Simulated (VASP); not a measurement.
# MgS (F-43m) in VASP: a series of runs

The runs below take MgS through single point, with PBEsol.

All numbers are computed with VASP 6.6.1; they aren't measurements. Logs are shortened: lines on timing, memory, paths and dates and some standing lists are left out, and cuts for length are marked.

### Step 1. The cell of the first run

It takes space group F-43m (No. 216, cubic). Conventional cell: a = 5.652 Å, b = 5.652 Å, c = 5.652 Å, α = 90.00°, β = 90.00°, γ = 90.00°. Within 3.2 Å of Mg (site symmetry -43m) lie 4 S at 2.45 Å. S (site symmetry -43m) has 4 Mg at 2.45 Å within 3.2 Å.

### Step 2. Single point, PBEsol

The input, INCAR:

```
PREC = Accurate
ENCUT = 600
EDIFF = 1E-6
ISMEAR = 0
SIGMA = 0.02
LREAL = False
LASPH = True
NELM = 120
ALGO = Normal
ISIF = 2
LWAVE = False
LCHARG = False
GGA = PS
NBANDS = 16
GGA_COMPAT = False
```

The input, KPOINTS:

```
regular mesh
0
Gamma
  6 4 6
```

The input, POSCAR:

```
MgS
1.0
    3.9962471112      0.0000000000      0.0000000000
    0.0000000000      5.6515469278      0.0000000000
    0.0000000000      0.0000000000      3.9962471753
Mg S
2 2
Direct
    0.0000000000      0.0000000000      0.0000000000
    0.5000000000      0.5000000000      0.4999970000
    0.5000000000      0.2500000000      0.0000000000
    0.0000000000      0.7500000000      0.4999970000
```

Potentials or basis: VASP PAW PBE potentials, release 64 (Mg, S).

Started as:

```console
cat potpaw_PBE.64/Mg/POTCAR potpaw_PBE.64/S/POTCAR > POTCAR
mpirun -np 1 vasp_std > vasp.out
```

OUTCAR:

```text
PREC = Accurate
   ENCUT = 600
   EDIFF = 1E-6
   ISMEAR = 0
   LREAL = False
   LASPH = True
   NELM = 120
   ISIF = 2
   GGA = PS

 ion  position               nearest neighbor table
   1  0.000  0.000  0.000-   4 2.45   3 2.45   3 2.45   4 2.45
   2  0.500  0.500  0.500-   3 2.45   4 2.45   4 2.45   3 2.45
   3  0.500  0.250  0.000-   2 2.45   1 2.45   1 2.45   2 2.45
   4  0.000  0.750  0.500-   1 2.45   2 2.45   2 2.45   1 2.45

  LATTYP: Found a simple tetragonal cell.
 ALAT       =     3.9962471112
 C/A-ratio  =     1.4142135785

  Lattice vectors:

 A1 = (  -3.9962471112,   0.0000000000,   0.0000000000)
 A2 = (   0.0000000000,   0.0000000000,   3.9962471753)
 A3 = (   0.0000000000,   5.6515469278,   0.0000000000)

Analysis of symmetry for initial positions (statically):
=====================================================================
 Subroutine PRICEL returns following result:

  LATTYP: Found a face centered cubic cell.
 ALAT       =     5.6515553955

  Lattice vectors:

 A1 = (  -1.9981235556,   2.8257734639,   1.9981355764)
 A2 = (   0.0000000000,   0.0000000000,   3.9962471753)
 A3 = (   1.9981235556,   2.8257734639,   1.9981115989)

   2 primitive cells build up your supercell.

 Routine SETGRP: Setting up the symmetry group for a
 simple tetragonal supercell.

 Subroutine GETGRP returns: Found  8 space group operations
 (whereof  8 operations were pure point group operations)
 out of a pool of 16 trial point group operations.

The static configuration has the point symmetry D_2d.

Analysis of symmetry for dynamics (positions and initial velocities):
=====================================================================
 Subroutine PRICEL returns following result:

  LATTYP: Found a face centered cubic cell.
 ALAT       =     5.6515553955

  Lattice vectors:

 A1 = (  -1.9981235556,   2.8257734639,   1.9981355764)
 A2 = (   0.0000000000,   0.0000000000,   3.9962471753)
 A3 = (   1.9981235556,   2.8257734639,   1.9981115989)

   2 primitive cells build up your supercell.

 Routine SETGRP: Setting up the symmetry group for a
 simple tetragonal supercell.

 Subroutine GETGRP returns: Found  8 space group operations
 (whereof  8 operations were pure point group operations)
 out of a pool of 16 trial point group operations.

The dynamic configuration has the point symmetry D_2d.

 Subroutine INISYM returns: Found  8 space group operations
 (whereof  8 operations are pure point group operations),
 and found     2 'primitive' translations

----------------------------------------------------------------------------------------

                                     Primitive cell

  volume of cell :      45.1276

  direct lattice vectors                    reciprocal lattice vectors
    -1.998123556  2.825773464  1.998135576    -0.250234776  0.176942705  0.000000000
     0.000000000  0.000000000  3.996247175     0.000001501 -0.176942705  0.250234772
     1.998123556  2.825773464  1.998111599     0.250234776  0.176942705 -0.000000000

  length of vectors
     3.996253144  3.996247175  3.996241156     0.306473757  0.306473754  0.306473757

  position of ions in fractional coordinates (direct lattice)
     0.000000000  0.000000000  0.000000000
     0.750000000  0.749997000  0.750000000

  ion indices of the primitive-cell ions
   primitive index   ion index
                 1           1
                 2           4

----------------------------------------------------------------------------------------

 KPOINTS: regular mesh

Automatic generation of k-mesh.
 Grid dimensions read from file:
 generate k-points for:    6    4    6

 Generating k-lattice:

  Cartesian coordinates                     Fractional coordinates (reciprocal lattice)
     0.041705796  0.000000000  0.000000000     0.166666667  0.000000000  0.000000000
     0.000000000  0.044235676  0.000000000     0.000000000  0.250000000  0.000000000
     0.000000000  0.000000000  0.041705795     0.000000000  0.000000000  0.166666667

  Length of vectors
     0.041705796  0.044235676  0.041705795

  Shift w.r.t. Gamma in fractional coordinates (k-lattice)
     0.000000000  0.000000000  0.000000000

 Subroutine IBZKPT returns following result:
 ===========================================

 Found     30 irreducible k-points:

 Following reciprocal coordinates:
            Coordinates               Weight
  0.000000  0.000000  0.000000      1.000000
  0.166667  0.000000  0.000000      4.000000
  0.333333  0.000000  0.000000      4.000000
  0.500000  0.000000  0.000000      2.000000
  0.000000  0.250000  0.000000      2.000000
  0.166667  0.250000  0.000000      8.000000
[... 16 lines left out ...]
  0.500000  0.000000  0.333333      4.000000
  0.333333  0.250000  0.333333      8.000000
 [... further k-points ...]
   k-points           NKPTS =     30   k-points in BZ     NKDIM =     30   number of bands    NBANDS=     16
   number of dos      NEDOS =    301   number of ions     NIONS =      4
   total plane-waves  NPLWV =  49152
   dimension x,y,z NGX =    32 NGY =   48 NGZ =   32
   dimension x,y,z NGXF=    64 NGYF=   96 NGZF=   64
   ions per type =               2   2
   NGX,Y,Z   is equivalent  to a cutoff of  13.31, 14.12, 13.31 a.u.
   NGXF,Y,Z  is equivalent  to a cutoff of  26.62, 28.24, 26.62 a.u.
 SYSTEM =  unknown system
   PREC   = accura    normal or accurate (medium, high low for compatibility)
   ISTART =      0    job   : 0-new  1-cont  2-samecut
   ICHARG =      2    charge: 1-file 2-atom 10-const
   ISPIN  =      1    spin polarized calculation?
   LNONCOLLINEAR =      F non collinear calculations
   LSORBIT =      F    spin-orbit coupling
   LASPH  =      T    aspherical Exc in radial PAW
   ENCUT  =  600.0 eV  44.10 Ry    6.64 a.u.   7.98 11.29  7.98*2*pi/ulx,y,z
   NELM   =    120;   NELMIN=  2; NELMDL= -5     # of ELM steps
   EDIFF  = 0.1E-05   stopping-criterion for ELM
   LREAL  =      F    real-space projection
   EDIFFG = 0.1E-04   stopping-criterion for IOM
   NSW    =      0    number of steps for IOM
   IBRION =     -1    ionic relax: 0-MD 1-quasi-New 2-CG
   NFREE  =      0    steps in history (QN), initial steepest desc. (CG)
   ISIF   =      2    stress and relaxation
   ISYM   =      2    0-nonsym 1-usesym 2-fastsym
   POTIM  = 0.5000    time-step for ionic-motion
   TEBEG  =    0.0;   TEEND  =   0.0 temperature during run
   PSTRESS=    0.0 pullay stress
   NELECT =      16.0000    total number of electrons
   NUPDOWN=      -1.0000    fix difference up-down
   EMIN   =  10.00;   EMAX   =-10.00  energy-range for DOS
   EFERMI =   0.00;   METHOD = LEGACY
   ISMEAR =     0;   SIGMA  =   0.02  broadening in eV -4-tet -1-fermi 0-gaus
   EFERMI_NEDOS =   21; number of points for ismear=-14 and -15
   IALGO  =     38    algorithm
   IMIX   =      4    mixing-type and parameters
     AMIX     =   0.40;   BMIX     =  1.00
     AMIX_MAG =   1.60;   BMIX_MAG =  1.00
  volume/ion in A,a.u.               =      22.56       152.27
  Fermi-wavevector in a.u.,A,eV,Ry     =   0.919653  1.737893 11.507294  0.845762
  Thomas-Fermi vector in A             =   2.044871
   LORBIT       =      0    0 simple, 1 ext, 2 COOP (PROOUT), +10 PAW based schemes
   GGA     = PS    functional components
   LHFCALC =     F    Hartree Fock is set to
   AEXX    =    0.0000 exact exchange contribution
   IVDW    =     0    specifies the selected vdW correction
   LEPSILON=     F    determine dielectric tensor
   LRPA    =     F    only Hartree local field effects (RPA)
 non-spin polarized calculation
 Gauss-broadening in eV      SIGMA  =   0.02
  energy-cutoff  :      600.00
  volume of cell :       90.26
 maximum number of plane-waves:      3080
 NGX is ok and might be reduce to    32

 number of electron      16.0000001 magnetization

 Free energy of the ion-electron system (eV)
  ---------------------------------------------------
  ext. energy  EPLUGINS =         0.00000000
  ---------------------------------------------------
  free energy    TOTEN  =       -17.83575906 eV

  energy without entropy =      -17.83575906  energy(sigma->0) =      -17.83575906

 E-fermi :   1.1603     XC(G=0):  -8.5978

 val. band max:        1.0353332244   @ k =   0.0000   0.0000   0.0000
 cond. band min:       4.3581504506   @ k =   0.0000   0.0000   0.0000
 fundamental gap:      3.3228172262
 Fermi energy:         1.1603194414

 k-point     1 :       0.0000    0.0000    0.0000
  band No.  band energies     occupation
      1     -10.2520      2.00000
      2      -9.3239      2.00000
      3      -1.8321      2.00000
      4      -0.0200      2.00000
      5      -0.0200      2.00000
      6       1.0353      2.00000
[... 8 lines left out ...]
     15      11.8304      0.00000
     16      11.8305      0.00000

 k-point     2 :       0.1667    0.0000    0.0000
  band No.  band energies     occupation
      1     -10.1461      2.00000
      2      -9.3239      2.00000
      3      -1.6692      2.00000
      4      -0.5272      2.00000
      5       0.0840      2.00000
      6       0.2847      2.00000
[... 8 lines left out ...]
     15      10.9272      0.00000
     16      11.2360      0.00000

 k-point     3 :       0.3333    0.0000    0.0000
  band No.  band energies     occupation
      1      -9.8748      2.00000
      2      -9.3766      2.00000
      3      -1.4149      2.00000
      4      -1.0074      2.00000
      5      -0.8222      2.00000
      6       0.3303      2.00000
[... 8 lines left out ...]
     15       9.9122      0.00000
     16      10.2335      0.00000

 k-point     4 :       0.5000    0.0000    0.0000
  band No.  band energies     occupation
      1      -9.5693      2.00000
      2      -9.5693      2.00000
      3      -1.4441      2.00000
      4      -1.4441      2.00000
      5      -0.3959      2.00000
      6      -0.3959      2.00000
[... 8 lines left out ...]
     15       9.6778      0.00000
     16       9.6778      0.00000

 k-point     5 :       0.0000    0.2500    0.0000
  band No.  band energies     occupation
      1     -10.1325      2.00000
      2      -9.4796      2.00000
      3      -1.5418      2.00000
      4       0.1103      2.00000
      5       0.1103      2.00000
      6       0.3320      2.00000
[... 8 lines left out ...]
     15      10.3546      0.00000
     16      10.8838      0.00000

 k-point     6 :       0.1667    0.2500    0.0000
  band No.  band energies     occupation
      1     -10.0372      2.00000
      2      -9.4574      2.00000
      3      -1.5657      2.00000
      4      -0.3481      2.00000
      5      -0.2059      2.00000
      6       0.2031      2.00000
[... 8 lines left out ...]
     15       9.8593      0.00000
     16      10.8426      0.00000
[... 267 lines left out ...]
 k-point    21 :       0.5000    0.5000    0.1667
  band No.  band energies     occupation
      1      -9.4942      2.00000
      2      -9.4942      2.00000
      3      -2.0006      2.00000
      4      -2.0006      2.00000
      5       0.1557      2.00000
      6       0.1557      2.00000
[... 8 lines left out ...]
     15       9.9194      0.00000
     16       9.9194      0.00000

 k-point    22 :       0.3333    0.0000    0.3333
  band No.  band energies     occupation
      1      -9.5847      2.00000
      2      -9.3169      2.00000
      3      -1.5177      2.00000
      4      -1.3263      2.00000
      5      -0.5611      2.00000
      6      -0.2615      2.00000
[... 8 lines left out ...]
     15      10.3771      0.00000
     16      11.4502      0.00000

 k-point    23 :       0.5000    0.0000    0.3333
  band No.  band energies     occupation
      1      -9.3886      2.00000
      2      -9.3886      2.00000
      3      -1.6539      2.00000
      4      -1.6539      2.00000
      5      -0.1218      2.00000
      6      -0.1218      2.00000
[... 8 lines left out ...]
     15      12.1134      0.00000
     16      12.1134      0.00000

 k-point    24 :       0.3333    0.2500    0.3333
  band No.  band energies     occupation
      1      -9.5412      2.00000
      2      -9.3512      2.00000
      3      -1.4174      2.00000
      4      -1.4141      2.00000
      5      -1.0026      2.00000
      6      -0.1108      2.00000
[... 8 lines left out ...]
     15      10.6451      0.00000
     16      11.0753      0.00000

 [... further k-points ...]

------------------------ aborting loop because EDIFF is reached ----------------------------------------

  FORCE on cell =-STRESS in cart. coord.  units (eV):
  Direction    XX          YY          ZZ          XY          YZ          ZX
  --------------------------------------------------------------------------------------
  -------------------------------------------------------------------------------------
  Total       -0.0316764     -0.0360667     -0.0316764      0.0000000      0.0000000      0.0000000
  in kB       -0.5623089     -0.6402439     -0.5623089      0.0000000      0.0000000      0.0000000
  external PRESSURE =      -0.5882872 kB  Pullay stress =       0.0000000 kB

 VOLUME and BASIS-vectors are now :
 -----------------------------------------------------------------------------
  energy-cutoff  :      600.00
  volume of cell :       90.26
      direct lattice vectors                 reciprocal lattice vectors
     3.996247111  0.000000000  0.000000000     0.250234776  0.000000000  0.000000000
     0.000000000  5.651546928  0.000000000     0.000000000  0.176942705  0.000000000
     0.000000000  0.000000000  3.996247175     0.000000000  0.000000000  0.250234772

 POSITION                                       TOTAL-FORCE (eV/Angst)
 -----------------------------------------------------------------------------------
      0.00000      0.00000      0.00000        -0.000000      0.000000     -0.000000
      1.99812      2.82577      1.99811         0.000000      0.000000     -0.000000
      1.99812      1.41289      0.00000         0.000000     -0.000000      0.000000
      0.00000      4.23866      1.99811         0.000000     -0.000000      0.000000
 -----------------------------------------------------------------------------------
    total drift:                                0.000000      0.000001      0.006771

  FREE ENERGIE OF THE ION-ELECTRON SYSTEM (eV)
  ---------------------------------------------------
  free  energy   TOTEN  =       -17.8357590580 eV

  energy  without entropy=      -17.8357590580  energy(sigma->0) =      -17.83575906
```

Wall time 42 s (1 thread of Intel Xeon 8481C, shared host); peak memory 0.23 GiB.

Results:

* Free energy: -17.8358 eV
* Pressure: -0.1 GPa
* Band gap on the k mesh: 3.32 eV

Caveat: the PAW data sets were made with another functional, which shifts forces and pressure a little.

(Part 1 of 2 ends here.)
